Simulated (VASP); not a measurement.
# PbS2 (Fm-3m) in VASP: a series of runs

PbS2 is run at these levels: LDA, PBE; tasks: single point.

Program: VASP 6.6.1. These are calculated values, not measurements. Logs are shortened: lines on timing, memory, paths and dates and some standing lists are left out, and cuts for length are marked.

**1. The cell of the first run**

The structure is cubic, space group Fm-3m (No. 225). The conventional cell has a = 6.782 Å, b = 6.782 Å, c = 6.782 Å, α = 90.00°, β = 90.00°, γ = 90.00°. Pb (site symmetry m-3m) has 8 S at 2.94 Å within 3.9 Å. S (site symmetry -43m) has 4 Pb at 2.94 Å and 6 S at 3.39 Å within 3.9 Å.

**2. Single point, LDA**

Contents of INCAR:

```
PREC = Accurate ; ENCUT = 500
EDIFF = 1E-6 ; ISMEAR = 0
SIGMA = 0.05 ; LREAL = F
LASPH = T ; NELM = 120
ALGO = Normal ; ISIF = 2
LWAVE = F ; LCHARG = F
GGA = CA ; NBANDS = 20
GGA_COMPAT = F
```

Contents of KPOINTS:

```
regular mesh
0
Gamma
  10 10 10
```

Contents of POSCAR:

```
PbS2
1.0
    0.0000000000      3.3910162477      3.3910162477
    3.3910162477      0.0000000000      3.3910162477
    3.3910162477      3.3910162477      0.0000000000
Pb S
1 2
Direct
    0.0000000000      0.0000000000      0.0000000000
    0.2500000000      0.2500000000      0.2500000000
    0.7500000000      0.7500000000      0.7500000000
```

Potentials or basis: VASP PAW LDA potentials, release 64 (Pb_d, S).

Command:

```sh
$ cat potpaw_LDA.64/Pb_d/POTCAR potpaw_LDA.64/S/POTCAR > POTCAR
$ mpirun -np 1 vasp_std > vasp.out
```

OUTCAR:

```text
PREC = Accurate
   ENCUT = 500
   EDIFF = 1E-6
   ISMEAR = 0
   LREAL = F
   LASPH = T
   NELM = 120
   ISIF = 2
   GGA = CA

 ion  position               nearest neighbor table
   1  0.000  0.000  0.000-   2 2.94   3 2.94   3 2.94   3 2.94   3 2.94   2 2.94   2 2.94   2 2.94

   2  0.250  0.250  0.250-   1 2.94   1 2.94   1 2.94   1 2.94
   3  0.750  0.750  0.750-   1 2.94   1 2.94   1 2.94   1 2.94

  LATTYP: Found a face centered cubic cell.
 ALAT       =     6.7820324954

  Lattice vectors:

 A1 = (   0.0000000000,   3.3910162477,   3.3910162477)
 A2 = (   3.3910162477,   0.0000000000,   3.3910162477)
 A3 = (   3.3910162477,   3.3910162477,   0.0000000000)

Analysis of symmetry for initial positions (statically):
=====================================================================
 Subroutine PRICEL returns:
 Original cell was already a primitive cell.

 Routine SETGRP: Setting up the symmetry group for a
 face centered cubic supercell.

 Subroutine GETGRP returns: Found 48 space group operations
 (whereof 48 operations were pure point group operations)
 out of a pool of 48 trial point group operations.

The static configuration has the point symmetry O_h .

Analysis of symmetry for dynamics (positions and initial velocities):
=====================================================================
 Subroutine PRICEL returns:
 Original cell was already a primitive cell.

 Routine SETGRP: Setting up the symmetry group for a
 face centered cubic supercell.

 Subroutine GETGRP returns: Found 48 space group operations
 (whereof 48 operations were pure point group operations)
 out of a pool of 48 trial point group operations.

The dynamic configuration has the point symmetry O_h .

 Subroutine INISYM returns: Found 48 space group operations
 (whereof 48 operations are pure point group operations),
 and found     1 'primitive' translations

----------------------------------------------------------------------------------------

                                     Primitive cell

  volume of cell :      77.9865

  direct lattice vectors                    reciprocal lattice vectors
     0.000000000  3.391016248  3.391016248    -0.147448424  0.147448424  0.147448424
     3.391016248  0.000000000  3.391016248     0.147448424 -0.147448424  0.147448424
     3.391016248  3.391016248  0.000000000     0.147448424  0.147448424 -0.147448424

  length of vectors
     4.795621168  4.795621168  4.795621168     0.255388161  0.255388161  0.255388161

  position of ions in fractional coordinates (direct lattice)
     0.000000000  0.000000000  0.000000000
     0.250000000  0.250000000  0.250000000
     0.750000000  0.750000000  0.750000000

  ion indices of the primitive-cell ions
   primitive index   ion index
                 1           1
                 2           2
                 3           3

----------------------------------------------------------------------------------------

 KPOINTS: regular mesh

Automatic generation of k-mesh.
 Grid dimensions read from file:
 generate k-points for:   10   10   10

 Generating k-lattice:

  Cartesian coordinates                     Fractional coordinates (reciprocal lattice)
    -0.014744842  0.014744842  0.014744842     0.100000000  0.000000000  0.000000000
     0.014744842 -0.014744842  0.014744842     0.000000000  0.100000000  0.000000000
     0.014744842  0.014744842 -0.014744842     0.000000000  0.000000000  0.100000000

  Length of vectors
     0.025538816  0.025538816  0.025538816

  Shift w.r.t. Gamma in fractional coordinates (k-lattice)
     0.000000000  0.000000000  0.000000000

 Subroutine IBZKPT returns following result:
 ===========================================

 Found     47 irreducible k-points:

 Following reciprocal coordinates:
            Coordinates               Weight
  0.000000  0.000000  0.000000      1.000000
  0.100000  0.000000  0.000000      8.000000
  0.200000  0.000000  0.000000      8.000000
  0.300000  0.000000  0.000000      8.000000
  0.400000  0.000000  0.000000      8.000000
  0.500000  0.000000  0.000000      4.000000
[... 16 lines left out ...]
  0.300000  0.300000  0.000000      6.000000
  0.400000  0.300000  0.000000     24.000000
 [... further k-points ...]
   k-points           NKPTS =     47   k-points in BZ     NKDIM =     47   number of bands    NBANDS=     20
   number of dos      NEDOS =    301   number of ions     NIONS =      3
   total plane-waves  NPLWV =  46656
   dimension x,y,z NGX =    36 NGY =   36 NGZ =   36
   dimension x,y,z NGXF=    72 NGYF=   72 NGZF=   72
   ions per type =               1   2
   NGX,Y,Z   is equivalent  to a cutoff of  12.48, 12.48, 12.48 a.u.
   NGXF,Y,Z  is equivalent  to a cutoff of  24.96, 24.96, 24.96 a.u.
 SYSTEM =  unknown system
   PREC   = accura    normal or accurate (medium, high low for compatibility)
   ISTART =      0    job   : 0-new  1-cont  2-samecut
   ICHARG =      2    charge: 1-file 2-atom 10-const
   ISPIN  =      1    spin polarized calculation?
   LNONCOLLINEAR =      F non collinear calculations
   LSORBIT =      F    spin-orbit coupling
   LASPH  =      T    aspherical Exc in radial PAW
   ENCUT  =  500.0 eV  36.75 Ry    6.06 a.u.   8.74  8.74  8.74*2*pi/ulx,y,z
   NELM   =    120;   NELMIN=  2; NELMDL= -5     # of ELM steps
   EDIFF  = 0.1E-05   stopping-criterion for ELM
   LREAL  =      F    real-space projection
   EDIFFG = 0.1E-04   stopping-criterion for IOM
   NSW    =      0    number of steps for IOM
   IBRION =     -1    ionic relax: 0-MD 1-quasi-New 2-CG
   NFREE  =      0    steps in history (QN), initial steepest desc. (CG)
   ISIF   =      2    stress and relaxation
   ISYM   =      2    0-nonsym 1-usesym 2-fastsym
   POTIM  = 0.5000    time-step for ionic-motion
   TEBEG  =    0.0;   TEEND  =   0.0 temperature during run
   PSTRESS=    0.0 pullay stress
   NELECT =      26.0000    total number of electrons
   NUPDOWN=      -1.0000    fix difference up-down
   EMIN   =  10.00;   EMAX   =-10.00  energy-range for DOS
   EFERMI =   0.00;   METHOD = LEGACY
   ISMEAR =     0;   SIGMA  =   0.05  broadening in eV -4-tet -1-fermi 0-gaus
   EFERMI_NEDOS =   21; number of points for ismear=-14 and -15
   IALGO  =     38    algorithm
   IMIX   =      4    mixing-type and parameters
     AMIX     =   0.40;   BMIX     =  1.00
     AMIX_MAG =   1.60;   BMIX_MAG =  1.00
  volume/ion in A,a.u.               =      26.00       175.43
  Fermi-wavevector in a.u.,A,eV,Ry     =   1.135166  2.145153 17.532495  1.288602
  Thomas-Fermi vector in A             =   2.271871
   LORBIT       =      0    0 simple, 1 ext, 2 COOP (PROOUT), +10 PAW based schemes
   GGA     = CA    functional components
   LHFCALC =     F    Hartree Fock is set to
   AEXX    =    0.0000 exact exchange contribution
   IVDW    =     0    specifies the selected vdW correction
   LEPSILON=     F    determine dielectric tensor
   LRPA    =     F    only Hartree local field effects (RPA)
 non-spin polarized calculation
 Gauss-broadening in eV      SIGMA  =   0.05
  energy-cutoff  :      500.00
  volume of cell :       77.99
 maximum number of plane-waves:      2006
   NGX = 17   NGY = 17   NGZ = 17

 number of electron      26.0000006 magnetization

 Free energy of the ion-electron system (eV)
  ---------------------------------------------------
  ext. energy  EPLUGINS =         0.00000000
  ---------------------------------------------------
  free energy    TOTEN  =       -12.73540020 eV

  energy without entropy =      -12.72969796  energy(sigma->0) =      -12.73254908

 E-fermi :   3.6652     XC(G=0):  -9.6208

 val. band max:        3.6603457225   @ k =  -0.2000   0.3000   0.1000
 cond. band min:       3.6737478355   @ k =  -0.3000   0.3000   0.0000
 fundamental gap:      0.0134021130
 Fermi energy:         3.6652397634

 k-point     1 :       0.0000    0.0000    0.0000
  band No.  band energies     occupation
      1     -12.3659      2.00000
      2     -12.3659      2.00000
      3     -12.3659      2.00000
      4     -12.3111      2.00000
      5     -12.3111      2.00000
      6      -9.4689      2.00000
[... 12 lines left out ...]
     19      10.7190      0.00000
     20      10.8012      0.00000

 k-point     2 :       0.1000    0.0000    0.0000
  band No.  band energies     occupation
      1     -12.3702      2.00000
      2     -12.3644      2.00000
      3     -12.3644      2.00000
      4     -12.3110      2.00000
      5     -12.3110      2.00000
      6      -9.4027      2.00000
[... 12 lines left out ...]
     19      10.8974      0.00000
     20      11.1514      0.00000

 k-point     3 :       0.2000    0.0000    0.0000
  band No.  band energies     occupation
      1     -12.3821      2.00000
      2     -12.3609      2.00000
      3     -12.3609      2.00000
      4     -12.3107      2.00000
      5     -12.3107      2.00000
      6      -9.2055      2.00000
[... 12 lines left out ...]
     19      11.3873      0.00000
     20      11.9638      0.00000

 k-point     4 :       0.3000    0.0000    0.0000
  band No.  band energies     occupation
      1     -12.3977      2.00000
      2     -12.3569      2.00000
      3     -12.3569      2.00000
      4     -12.3098      2.00000
      5     -12.3098      2.00000
      6      -8.8862      2.00000
[... 12 lines left out ...]
     19      12.0451      0.00000
     20      12.1352      0.00000

 k-point     5 :       0.4000    0.0000    0.0000
  band No.  band energies     occupation
      1     -12.4110      2.00000
      2     -12.3542      2.00000
      3     -12.3542      2.00000
      4     -12.3085      2.00000
      5     -12.3085      2.00000
      6      -8.4697      2.00000
[... 12 lines left out ...]
     19      12.4709      0.00000
     20      12.4709      0.00000
[... 353 lines left out ...]
      6      -8.4269      2.00000
[... 12 lines left out ...]
     19      12.8886      0.00000
     20      13.0980      0.00000

 k-point    22 :      -0.2000    0.2000    0.0000
  band No.  band energies     occupation
      1     -12.3922      2.00000
      2     -12.3649      2.00000
      3     -12.3550      2.00000
      4     -12.3118      2.00000
      5     -12.3089      2.00000
      6      -8.7905      2.00000
[... 12 lines left out ...]
     19      12.2988      0.00000
     20      12.5914      0.00000

 k-point    23 :       0.3000    0.3000    0.0000
  band No.  band energies     occupation
      1     -12.4162      2.00000
      2     -12.3467      2.00000
      3     -12.3467      2.00000
      4     -12.3169      2.00000
      5     -12.3053      2.00000
      6      -8.7564      2.00000
[... 12 lines left out ...]
     19      11.6371      0.00000
     20      13.7924      0.00000

 k-point    24 :       0.4000    0.3000    0.0000
  band No.  band energies     occupation
      1     -12.4236      2.00000
      2     -12.3466      2.00000
      3     -12.3430      2.00000
      4     -12.3176      2.00000
      5     -12.3044      2.00000
      6      -8.5107      2.00000
[... 12 lines left out ...]
     19      11.6336      0.00000
     20      13.7418      0.00000

 [... further k-points ...]

------------------------ aborting loop because EDIFF is reached ----------------------------------------

  FORCE on cell =-STRESS in cart. coord.  units (eV):
  Direction    XX          YY          ZZ          XY          YZ          ZX
  --------------------------------------------------------------------------------------
  -------------------------------------------------------------------------------------
  Total       -2.0699841     -2.0699841     -2.0699841     -0.0000000      0.0000000      0.0000000
  in kB      -42.5263382    -42.5263382    -42.5263382     -0.0000000      0.0000000      0.0000000
  external PRESSURE =     -42.5263382 kB  Pullay stress =       0.0000000 kB

 VOLUME and BASIS-vectors are now :
 -----------------------------------------------------------------------------
  energy-cutoff  :      500.00
  volume of cell :       77.99
      direct lattice vectors                 reciprocal lattice vectors
     0.000000000  3.391016248  3.391016248    -0.147448424  0.147448424  0.147448424
     3.391016248  0.000000000  3.391016248     0.147448424 -0.147448424  0.147448424
     3.391016248  3.391016248  0.000000000     0.147448424  0.147448424 -0.147448424

 POSITION                                       TOTAL-FORCE (eV/Angst)
 -----------------------------------------------------------------------------------
      0.00000      0.00000      0.00000         0.000000      0.000000      0.000000
      1.69551      1.69551      1.69551         0.000000      0.000000      0.000000
      5.08652      5.08652      5.08652        -0.000000     -0.000000     -0.000000
 -----------------------------------------------------------------------------------
    total drift:                               -0.000000      0.000000      0.000000

  FREE ENERGIE OF THE ION-ELECTRON SYSTEM (eV)
  ---------------------------------------------------
  free  energy   TOTEN  =       -12.7354002022 eV

  energy  without entropy=      -12.7296979555  energy(sigma->0) =      -12.73254908
```

Run time: 87 s. Hardware: 1 thread of Intel Xeon 8259CL, shared host; peak memory 0.21 GiB.

What came out:

| Item | Value |
| --- | --- |
| Free energy | -12.7354 eV |
| Pressure | -4.3 GPa |
| Band gap on the k mesh | zero (bands 13 and 14 overlap by 1.30 eV) |

Caveat: the cell stands under tension; spin-orbit coupling is left out, which moves the levels of the heavy elements.

**3. Single point, PBE (26.52 Å³/atom)**

This run uses another cell than the first one, of 26.52 Å³/atom.

INCAR, as its differences from that of step 2:

```diff
@@ -6,3 +6,3 @@
 LWAVE = F ; LCHARG = F
-GGA = CA ; NBANDS = 20
+GGA = PE ; NBANDS = 20
 GGA_COMPAT = F
```

Contents of KPOINTS:

```
Automatic mesh
0
Gamma
  10 10 10
```

Contents of POSCAR:

```
PbS2
1.0
    0.0000000000      3.4134739634      3.4134739634
    3.4134739634      0.0000000000      3.4134739634
    3.4134739634      3.4134739634      0.0000000000
Pb S
1 2
Direct
    0.0000000000      0.0000000000      0.0000000000
    0.2500000000      0.2500000000      0.2500000000
    0.7500000000      0.7500000000      0.7500000000
```

Potentials or basis: VASP PAW PBE potentials, release 64 (Pb_d, S).

Command:

```sh
$ cat potpaw_PBE.64/Pb_d/POTCAR potpaw_PBE.64/S/POTCAR > POTCAR
$ mpirun -np 1 vasp_std > vasp.out
```

Run time: 98 s. Hardware: 1 thread of Intel Xeon 8259CL, shared host; peak memory 0.23 GiB.

The run converged. Its results:

```yaml
Free_energy: -10.9143 eV
Pressure: -0.8 GPa
Band_gap_on_the_k_mesh: zero (bands 13 and 14 overlap by 1.22 eV)
```

Levels at points of the mesh, in eV from the Fermi level:
```csv
k point,band 9,band 10,band 11,band 12,band 13,band 14,band 15,band 16,band 17,band 18
"(0.00, 0.00, 0.00)",-2.05,-2.05,-2.05,-0.95,-0.95,-0.95,2.86,2.86,2.86,7.20
"(0.50, 0.00, 0.00)",-2.41,-2.41,-2.31,-1.41,-1.41,0.65,4.80,4.80,5.85,7.78
"(0.50, 0.50, 0.00)",-3.69,-3.69,-0.97,0.21,0.21,0.44,3.53,6.16,6.16,6.97
```

Caveat: spin-orbit coupling is left out, which moves the levels of the heavy elements.

The gap in the log of VASP goes by the Fermi energy; the results here count the filled bands.